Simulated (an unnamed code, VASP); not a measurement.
## SnO2 in VASP and in the unnamed code

The input POSCAR:

```
SnO2
1.0
    3.2305760000      0.0000000000      0.0000000000
   -1.6152880000      2.7977610000      0.0000000000
    0.0000000000      0.0000000000     10.7905620000
Sn O
2 4
Direct
    0.0000000000      0.0000000000      0.5000000000
    0.0000000000      0.0000000000      0.0000000000
    0.6666666667      0.3333333333      0.4058620000
    0.6666666667      0.3333333333      0.0941380000
    0.3333333333      0.6666666667      0.5941380000
    0.3333333333      0.6666666667      0.9058620000
```

File INCAR.step1:

```
PREC     = Accurate       # precision mode
ENCUT    = 520            # plane-wave cutoff, eV
ISMEAR   = 0              # smearing method
SIGMA    = 0.01           # smearing width, eV
LREAL    = False          # projectors in reciprocal space
LASPH    = True           # aspherical terms in the spheres
NELM     = 60             # most SCF steps
NBANDS   = 35             # bands
GGA      = PE             # functional
ALGO     = Normal         # electronic algorithm
EDIFF    = 1E-4           # SCF threshold, eV
LWAVE    = True           # write WAVECAR
LCHARG   = False          # write CHGCAR
```

The input INCAR.step2:

```
PREC     = Accurate       # precision mode
ENCUT    = 520            # plane-wave cutoff, eV
EDIFF    = 1E-6           # SCF threshold, eV
ISMEAR   = 0              # smearing method
SIGMA    = 0.01           # smearing width, eV
LREAL    = False          # projectors in reciprocal space
LASPH    = True           # aspherical terms in the spheres
NELM     = 60             # most SCF steps
ALGO     = Normal         # electronic algorithm
ISIF     = 2              # what is computed and relaxed
LWAVE    = False          # write WAVECAR
LCHARG   = False          # write CHGCAR
METAGGA  = R2SCAN         # meta-GGA
LMIXTAU  = True         
NBANDS   = 35             # bands
ISTART   = 1
```

The input KPOINTS:

```
Automatic mesh
0
Gamma
  6 6 1
```

Input for the unnamed code:

```yaml
crystal:
  lattice:
    - [3.230576, 0.0, 0.0]
    - [-1.615288, 2.797761, 0.0]
    - [0.0, 0.0, 10.790562]
  atoms:
    - { symbol: Sn, position: [0.0, 0.0, 0.5] }
    - { symbol: Sn, position: [0.0, 0.0, 0.0] }
    - { symbol: O, position: [0.6666666666666666, 0.3333333333333333, 0.405862] }
    - { symbol: O, position: [0.6666666666666666, 0.3333333333333333, 0.094138] }
    - { symbol: O, position: [0.3333333333333333, 0.6666666666666666, 0.594138] }
    - { symbol: O, position: [0.3333333333333333, 0.6666666666666666, 0.905862] }
basis:
  ecutwfc: 530.0
kpoints:
  mp_grid:
    grid: [6, 6, 1]
hamiltonian:
  xc: r2scan
  pseudopotentials:
    kind: paw
scf:
  convergence:
    dr2_threshold: 1.0e-10
  occupations:
    method: fixed
output:
  forces: true
  stress: true
```

Alike in both runs: task single point; functional r2SCAN; k mesh 6 × 6 × 1; no spin polarisation.

```csv
,VASP,unnamed code
version,VASP 6.6.1,unnamed code
potentials or method,"VASP PAW PBE potentials, release 64 (Sn_d, O), cutoff 520 eV","plane waves, PAW"
occupations,"gaussian, width 0.01 eV",fixed
valence electrons in the cell,52,52
```

|  | VASP | unnamed code | unnamed code less VASP |
| --- | --- | --- | --- |
| pressure (GPa) | -5.3 | -6.1 | -0.83 |
| traceless stress, the component that is largest in VASP (GPa) | 1.76 | 2.23 | +0.473 |
| rms of the force components (eV/Å) | 0.263 | 0.300 | +0.0373 |

VASP's potentials were made for PBE, not for r2SCAN. Atom by atom the forces differ by 0.037 eV/Å (rms over components).

The k mesh is coarse, so the values compare programs but aren't converged.
